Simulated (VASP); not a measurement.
Runs of VASP 6.6.1 on ZnS. The structure is that of space group F-43m (No. 216), or close to it. The cells are those of the table. 

| cell | smearing | gap on the mesh (eV) | pressure (GPa) |
| --- | --- | --- | --- |
| a = 3.822 Å, angles 60.0°, 2 atoms | gaussian 0.05 eV | 1.89 | -4.4 |
| a = 3.744 Å, angles 60.0°, 2 atoms | gaussian 0.05 eV | 2.16 | 0.3 |
| a = 3.744 Å, angles 60.0°, 2 atoms | gaussian 0.02 eV | 2.16 | 0.3 |
| a = 3.918 Å, angles 60.0°, 2 atoms | gaussian 0.05 eV | 1.56 | (a) |

Alike in all rows: task single point; level LDA; potentials or basis VASP PAW LDA potentials, release 64 (Zn, S); no spin polarisation; k mesh 6 × 6 × 6; cutoff (eV) 500.

**Question.** Fill in the values left out.

**Answer.** (a) -8.5.

Caveats: the cell stands under tension (at least some runs).

Timing: 4 timed runs behind this (LDA single point; inputs of 2 atoms) needed 7.4 to 8.7 s of wall time each, on one MPI rank of Intel Xeon (Emerald Rapids) or Intel Xeon 8481C. The hosts were shared with other jobs, which can slow a run.
